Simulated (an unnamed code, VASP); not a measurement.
MgSe in VASP and in the unnamed code

```xyz
2
Lattice="0.0000 2.9550 2.9550 2.9550 0.0000 2.9550 2.9550 2.9550 0.0000" Properties=species:S:1:pos:R:3 pbc="T T T"
Mg    0.0000    0.0000    0.0000
Se    1.4775    1.4775    1.4775
```

Alike in both runs: task single point; functional LDA; k mesh 6 × 6 × 6; occupations gaussian, width 0.1 eV; no spin polarisation.

|  | VASP | unnamed code |
| --- | --- | --- |
| version | VASP 6.6.1 | unnamed code |
| potentials or method | VASP PAW LDA potentials, release 64 (Mg, Se), cutoff 600 eV | scalar-relativistic, plane waves, PAW |
| valence electrons in the cell | 8 | 26 |

|  | VASP | unnamed code | unnamed code less VASP |
| --- | --- | --- | --- |
| gap on the k mesh at the Fermi level (eV) | 2.48 | 2.46 | -0.018 |
| least direct gap on the mesh (eV) | 2.48 | 2.46 | -0.018 |
| pressure (GPa) | -1.1 | -0.9 | +0.15 |

The unnamed code warns that its potentials were made for another functional, while VASP's fit it. LDA's correlation is that of Perdew and Zunger in VASP and of Perdew and Wang (1992) in the unnamed code. VASP's potentials hold 8 valence electrons a cell and the unnamed code's 26, so a difference there can come from the potentials and not from the codes.

Run times:

- unnamed code: 1.1 s of wall time on 2 threads of an Intel Xeon Platinum 8259CL (Skylake/Cascade Lake), started by `dft run input.yaml --threads 2 --pin off --max-ram 5120MiB --backend cpu --events-out ev --progress --plain --runs-dir out`.

Each time is that of a single run on a host shared with other jobs, which can slow it. A run may also have computed things that aren't shown. The unnamed code was a development build.
